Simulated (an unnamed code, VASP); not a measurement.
Al in VASP and in the unnamed code

Contents of INCAR:

```
ALGO = Fast
EDIFF = 1E-6
ENCUT = 520
GGA = PE
ISIF = 2
ISMEAR = 0
LASPH = T
LCHARG = F
LREAL = F
LWAVE = F
NBANDS = 14
NELM = 80
PREC = Accurate
SIGMA = 0.15
```

Contents of KPOINTS:

```
k-points
0
Gamma
  16 16 5
```

Contents of POSCAR:

```
Al
1.0
   -1.6174623135      1.6174623135     -1.6174623135
   -1.6174623135     -1.6174623135      1.6174623135
   -0.3234924627      6.1463567915      6.7933417169
Al
4
Direct
    0.0000000000     -0.1750000000      0.8750000000
    0.5000000000      0.4750000000      0.1250000000
    0.0000000000     -0.0750000000      0.3750000000
    0.5000000000      0.3750000000      0.6250000000
```

Input for the unnamed code:

```yaml
crystal:
  lattice:
    - [-1.6174623135, 1.6174623135, -1.6174623135]
    - [-1.6174623135, -1.6174623135, 1.6174623135]
    - [-0.3234924627, 6.1463567915, 6.7933417169]
  atoms:
    - { symbol: Al, position: [0.0, -0.175, 0.875] }
    - { symbol: Al, position: [0.5, 0.475, 0.125] }
    - { symbol: Al, position: [0.0, -0.075, 0.375] }
    - { symbol: Al, position: [0.5, 0.375, 0.625] }
basis:
  ecutwfc: 420
kpoints:
  mp_grid: { grid: [16, 16, 5] }
hamiltonian:
  xc: pbe
  pseudopotentials: { kind: paw, paw: { folder: soft_1 } }
scf:
  occupations: { method: gaussian, width: 0.15 }
output:
  forces: true
  stress: true
  eigenvalues: true
```

Alike in both runs: task single point; functional PBE; k mesh 16 × 16 × 5; occupations gaussian, width 0.15 eV; no spin polarisation.

|  | VASP | unnamed code |
| --- | --- | --- |
| version | VASP 6.6.1 | unnamed code |
| potentials or method | VASP PAW PBE potentials, release 64 (Al) | scalar-relativistic, plane waves, PAW |
| plane-wave cutoff (eV) | 520 | 420 |
| valence electrons in the cell | 12 | 12 |

|  | VASP | unnamed code | unnamed code less VASP |
| --- | --- | --- | --- |
| gap on the k mesh at the Fermi level (eV) | none | none | - |
| pressure (GPa) | 0.3 | 0.3 | 0.00 |
| traceless stress, the component that is largest in VASP (GPa) | 0.99 | 0.99 | -0.003 |
| rms of the force components (eV/Å) | 0.121 | 0.121 | -0.0001 |

Atom by atom the forces differ by 0.001 eV/Å (rms over components). A gap of «none» marks a metal or a gap that the smearing closes.

Cost of the runs:

- unnamed code: 24 s of wall time on 2 threads of an Arm Neoverse N1, started by `dft run input.yaml --threads 2 --pin off --max-ram 4096MiB --backend cpu --events-out ev --progress --plain --runs-dir out`.

Each time is that of a single run on a host shared with other jobs, which can slow it. A time includes anything else that the run computed. The unnamed code was a development build.
